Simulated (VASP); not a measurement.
Runs of VASP 6.6.1 on CoO. The structure is that of space group Fm-3m (No. 225), or close to it. The cells are those of the table. 

```tsv
task	level	potentials or basis	cell	k mesh	cutoff (eV)	ions in elastic constants	grid for exact exchange (PRECFOCK)	second try	share of exact exchange	screening parameter	gap on the mesh (eV)	pressure (GPa)	moment (μB)
vibrations by perturbation theory	PBEsol	VASP PAW PBE potentials, release 64 (Co_sv, O)	a = 3.014 Å, angles 60.0°, 2 atoms	8 × 8 × 8	700	-	-	-	-	-	-	-	2.93
elastic constants	PBE	VASP PAW PBE potentials, release 64 (Co, O)	a = 3.014 Å, angles 60.0°, 2 atoms	8 × 8 × 8	600	relaxed	-	-	-	-	-	-	(b)
single point	revPBE	VASP PAW PBE potentials, release 64 (Co_sv, O_h)	a = 2.974 Å, angles 60.0°, 2 atoms	11 × 11 × 11	1340	-	-	-	-	-	none	9.4	2.85
single point	HSE06	VASP PAW PBE potentials, release 64 (Co, O)	a = 3.054 Å, angles 60.0°, 2 atoms	6 × 6 × 6	640	-	Normal	timeout	0.25	0.2079 1/Å	none	-14.5	3.00
single point	PBEsol+D3(BJ)	VASP PAW PBE potentials, release 64 (Co_sv, O)	a = 3.007 Å, angles 60.0°, 2 atoms	11 × 11 × 11	700	-	-	-	-	-	none	-1.1	(a)
```

Alike in all rows: spin collinear, ferromagnetic start; smearing fermi-dirac 0.05 eV.

Problem. Estimate the missing entries.

Solution. (a) 2.94; (b) 2.88.

Caveats: some runs use coarse meshes; a cell with one magnetic atom can't hold antiferromagnetic order, which such compounds often take; the PAW data sets were made with another functional, which shifts forces and pressure a little (at least some runs); semilocal functionals often make such compounds metallic where correlation or magnetic order opens a gap, which also shifts bond lengths (at least some runs); the cell stands under pressure or tension, which shifts response properties (at least some runs); some modes are imaginary (at least some runs); the cell is under stress, which shifts elastic constants (at least some runs); the elastic tensor has a negative eigenvalue, so either the cell is unstable as it stands or the mesh is too thin (at least some runs).

A gap of «none» marks levels without a gap at the run's occupations.

The runs don't all hold the same shells in valence.

Wall times: PBEsol+D3(BJ) single point (2 atoms), 66 s on one MPI rank; revPBE single point (2 atoms), 3.5 min on one MPI rank; HSE06 single point (2 atoms), 11 min on 8 MPI ranks; PBEsol phonon run, 13 min on one MPI rank; PBE elastic-constant run (2 atoms), 21 min on one MPI rank. They ran on various AMD EPYC and Intel Xeon processors. Launch command of the longest: `mpirun -np 1 vasp_std > vasp.out`. Each time covers all that its run computed. The hosts were shared, so the times are rough.
